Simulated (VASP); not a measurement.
Write the native input for VASP 6.6.1 that does the following.

* Task: single point
* Functional: PBE
* Dispersion: D3(BJ)
* Potentials or basis: VASP PAW PBE potentials, release 64 (W_sv, S)
* Cutoff: 400 eV
* k mesh: 12 × 12 × 1
* Occupations: gaussian, width 0.02 eV
* Spin: no spin polarisation
* Dipole correction: yes
* Further INCAR settings: ALGO = Normal; EDIFF = 1e-06; NBANDS = 20; NELMDL = -8

The structure of WS2 lies in POSCAR:

```
WS2
1.0
    3.1594834393      0.0000000000      0.0000000000
   -1.5797417196      2.7361929212      0.0000000000
    0.0000000000      0.0000000000     32.0000000000
W S
1 2
Direct
    0.0000000000      0.0000000000      0.5000000000
    0.3333333333      0.6666666667      0.5492465713
    0.3333333333      0.6666666667      0.4507534287
```

The input as run:

INCAR

```
ALGO = Normal
DIPOL = 0.5 0.5 0.500
EDIFF = 1E-6
ENCUT = 400
GGA = PE
GGA_COMPAT = False
IDIPOL = 3
ISIF = 2
ISMEAR = 0
IVDW = 12
LASPH = True
LCHARG = False
LDIPOL = True
LREAL = False
LWAVE = False
NBANDS = 20
NELM = 120
NELMDL = -8
PREC = Accurate
SIGMA = 0.02
```

KPOINTS

```
k-points
0
Gamma
  12 12 1
```

Potentials or basis: VASP PAW PBE potentials, release 64 (W_sv, S).

Run with:

```bash
$ cat potpaw_PBE.64/W_sv/POTCAR potpaw_PBE.64/S/POTCAR > POTCAR
$ mpirun -np 1 vasp_std > vasp.out
```

Results of the run:

| Item | Value |
| --- | --- |
| Largest force | 0.007 eV/Å |
| Band gap on the k mesh | 1.92 eV |
| Dispersion energy per atom | -0.310 eV |

Caveat: spin-orbit coupling is left out, which moves the levels of the heavy elements.

It took 3.2 min on 1 thread of Intel Xeon 8481C (shared host), peak memory 0.35 GiB.
